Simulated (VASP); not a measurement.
# NiSb (P6_3/mmc) in VASP: a series of runs, part 2 of 2

VASP 6.6.1. The steps go on from the part before.

### 3 Single point, PBE, collinear spin (16.94 Å³/atom)

This run uses another cell than the first one, of 16.94 Å³/atom.

INCAR reads:

```
PREC = Accurate ; ENCUT = 520
EDIFF = 1E-7 ; ISMEAR = 0
SIGMA = 0.05 ; LREAL = False
LASPH = True ; NELM = 150
ALGO = Normal ; ISIF = 2
LWAVE = False ; LCHARG = True
ISPIN = 2 ; MAGMOM = 0.05 0.05 0 0
LORBIT = 11 ; LMAXMIX = 4
GGA = PE ; LELF = True
LVHAR = True ; NBANDS = 27
```

KPOINTS reads:

```
regular mesh
0
Gamma
  10 10 8
```

POSCAR reads:

```
NiSb
1.0
    3.9173823959      0.0000000000      0.0000000000
   -1.9586911980      3.3925526712      0.0000000000
    0.0000000000      0.0000000000      5.0981616244
Ni Sb
2 2
Direct
    0.0000000000      0.0000000000      0.0000000000
    0.0000000000      0.0000000000      0.5000000000
    0.3333333333      0.6666666667      0.2500000000
    0.6666666667      0.3333333333      0.7500000000
```

Potentials or basis: VASP PAW PBE potentials, release 64 (Ni, Sb).

Run with:

```sh
> cat potpaw_PBE.64/Ni/POTCAR potpaw_PBE.64/Sb/POTCAR > POTCAR
> mpirun -np 1 vasp_std > vasp.out
```

OUTCAR:

```text
PREC = Accurate
   ENCUT = 520
   EDIFF = 1E-7
   ISMEAR = 0
   LREAL = False
   LASPH = True
   NELM = 150
   ISIF = 2
   ISPIN = 2
   LORBIT = 11
   GGA = PE

 ion  position               nearest neighbor table
   1  0.000  0.000  0.000-   2 2.55   2 2.55   4 2.60   3 2.60   4 2.60   3 2.60   4 2.60   3 2.60

   2  0.000  0.000  0.500-   1 2.55   1 2.55   4 2.60   3 2.60   4 2.60   3 2.60   4 2.60   3 2.60

   3  0.333  0.667  0.250-   1 2.60   2 2.60   1 2.60   2 2.60   1 2.60   2 2.60   4 3.41   4 3.41
                             4 3.41   4 3.41   4 3.41   4 3.41
   4  0.667  0.333  0.750-   1 2.60   2 2.60   1 2.60   2 2.60   1 2.60   2 2.60   3 3.41   3 3.41
                             3 3.41   3 3.41   3 3.41   3 3.41

  LATTYP: Found a hexagonal cell.
 ALAT       =     3.9173823959
 C/A-ratio  =     1.3014204663

  Lattice vectors:

 A1 = (   3.9173823959,   0.0000000000,   0.0000000000)
 A2 = (  -1.9586911980,   3.3925526712,   0.0000000000)
 A3 = (   0.0000000000,   0.0000000000,   5.0981616244)

Analysis of symmetry for initial positions (statically):
=====================================================================
 Subroutine PRICEL returns:
 Original cell was already a primitive cell.

 Routine SETGRP: Setting up the symmetry group for a
 hexagonal supercell.

 Subroutine GETGRP returns: Found 24 space group operations
 (whereof 12 operations were pure point group operations)
 out of a pool of 24 trial point group operations.

The static configuration has the point symmetry D_3d.
 The point group associated with its full space group is D_6h.

Analysis of symmetry for dynamics (positions and initial velocities):
=====================================================================
 Subroutine PRICEL returns:
 Original cell was already a primitive cell.

 Routine SETGRP: Setting up the symmetry group for a
[... 168 lines left out ...]

 Free energy of the ion-electron system (eV)
  ---------------------------------------------------
  ext. energy  EPLUGINS =         0.00000000
  ---------------------------------------------------
  free energy    TOTEN  =       -20.27377751 eV

  energy without entropy =      -20.27233383  energy(sigma->0) =      -20.27305567

 E-fermi :  10.2237     XC(G=0): -11.5797

 val. band max:       10.1949055548   @ k =   0.0000   0.0000   0.0000
 cond. band min:      10.2325664649   @ k =   0.3000   0.0000   0.3750
 fundamental gap:      0.0376609101
 Fermi energy:        10.2237249324

 spin component 1

 k-point     1 :       0.0000    0.0000    0.0000
  band No.  band energies     occupation
      1      -2.8697      1.00000
      2       1.7746      1.00000
      3       3.8884      1.00000
      4       6.2211      1.00000
      5       6.2211      1.00000
      6       7.0000      1.00000
[... 709 lines left out ...]
     26      23.1463      0.00000
     27      23.6480      0.00000

 [... further k-points ...]

 spin component 2

 k-point     1 :       0.0000    0.0000    0.0000
  band No.  band energies     occupation
      1      -2.8697      1.00000
      2       1.7746      1.00000
      3       3.8884      1.00000
      4       6.2211      1.00000
      5       6.2211      1.00000
      6       7.0000      1.00000
[... 709 lines left out ...]
     26      23.1463      0.00000
     27      23.6487      0.00000

 [... further k-points ...]
[... 5 lines left out ...]
  --------------------------------------------------------------------------------------
  -------------------------------------------------------------------------------------
  Total        2.0872383      2.0872383      2.0993198     -0.0000000     -0.0000000     -0.0000000
  in kB       49.3567394     49.3567394     49.6424285     -0.0000000     -0.0000000     -0.0000000
  external PRESSURE =      49.4519691 kB  Pullay stress =       0.0000000 kB

 VOLUME and BASIS-vectors are now :
 -----------------------------------------------------------------------------
  energy-cutoff  :      520.00
  volume of cell :       67.75
      direct lattice vectors                 reciprocal lattice vectors
     3.917382396  0.000000000  0.000000000     0.255272501  0.147381647  0.000000000
    -1.958691198  3.392552671  0.000000000     0.000000000  0.294763294  0.000000000
     0.000000000  0.000000000  5.098161624     0.000000000  0.000000000  0.196149136

 POSITION                                       TOTAL-FORCE (eV/Angst)
 -----------------------------------------------------------------------------------
      0.00000      0.00000      0.00000         0.000000      0.000000     -0.000000
      0.00000      0.00000      2.54908         0.000000      0.000000     -0.000000
     -0.00000      2.26170      1.27454         0.000000     -0.000000     -0.000000
      1.95869      1.13085      3.82362        -0.000000      0.000000      0.000000
 -----------------------------------------------------------------------------------
    total drift:                                0.000000     -0.000000     -0.000000

  FREE ENERGIE OF THE ION-ELECTRON SYSTEM (eV)
  ---------------------------------------------------
  free  energy   TOTEN  =       -20.2737775072 eV

  energy  without entropy=      -20.2723338273  energy(sigma->0) =      -20.27305567

 total charge

# of ion       s       p       d       tot
------------------------------------------
    1        0.454   0.495   8.473   9.423
    2        0.454   0.495   8.473   9.423
    3        1.130   1.229   0.078   2.437
    4        1.130   1.229   0.078   2.437
--------------------------------------------------
tot          3.168   3.448  17.102  23.719

 magnetization (x)

# of ion       s       p       d       tot
------------------------------------------
    1       -0.000  -0.000   0.000   0.000
    2       -0.000  -0.000   0.000   0.000
    3        0.000  -0.000   0.000   0.000
    4        0.000  -0.000   0.000   0.000
--------------------------------------------------
tot         -0.000  -0.000   0.000   0.000
```

stdout:

```text
POSCAR found type information on POSCAR NiSb
 POSCAR found :  2 types and       4 ions
 scaLAPACK will be used
 LDA part: xc-table for (Slater+PW92), standard interpolation
 POSCAR, INCAR and KPOINTS ok, starting setup
 FFT: planning ... GRIDC
 FFT: planning ... GRID_SOFT
 FFT: planning ... GRID
 WAVECAR not read
 entering main loop
```

It took 5.5 min on 1 thread of Intel Xeon Platinum 8488C (Sapphire Rapids), shared host; peak memory 0.34 GiB.

What came out:

```yaml
Free_energy: -20.2738 eV
Pressure: 4.9 GPa
Band_gap_on_the_k_mesh: zero (filled and empty bands overlap)
Net_moment: 0.00 μB per cell
Valence_electrons_inside_the_program's_atomic_spheres: Ni 9.42; Sb 2.44
```

Levels at points of the mesh, in eV from the Fermi level:
Spin up:
```tsv
k point	band 11	band 12	band 13	band 14	band 15	band 16	band 17	band 18	band 19	band 20
(0.00, 0.00, 0.00)	-1.36	-1.36	-0.03	0.58	0.58	2.49	2.49	3.13	4.09	5.41
(0.50, 0.00, 0.00)	-2.15	-1.91	-1.63	-1.43	-1.35	-0.35	1.15	3.43	4.04	5.35
(0.00, 0.00, 0.50)	-2.14	-2.14	0.29	0.29	2.09	2.09	2.09	2.09	5.23	5.23
(0.50, 0.00, 0.50)	-1.97	-1.97	-1.85	-1.85	0.18	0.18	1.72	1.72	5.24	5.24
```
Spin down:
```
           k point  band 11  band 12  band 13  band 14  band 15  band 16  band 17  band 18  band 19  band 20
(0.00, 0.00, 0.00)    -1.36    -1.36    -0.03     0.58     0.58     2.49     2.49     3.13     4.09     5.41
(0.50, 0.00, 0.00)    -2.15    -1.91    -1.63    -1.43    -1.35    -0.35     1.15     3.43     4.04     5.35
(0.00, 0.00, 0.50)    -2.14    -2.14     0.29     0.29     2.09     2.09     2.09     2.09     5.23     5.23
(0.50, 0.00, 0.50)    -1.97    -1.97    -1.85    -1.85     0.18     0.18     1.72     1.72     5.24     5.24
```

Caveat: the cell stands under pressure; spin-orbit coupling is left out, which moves the levels of the heavy elements.

The gap in the log of VASP goes by the Fermi energy; the results here count the filled bands.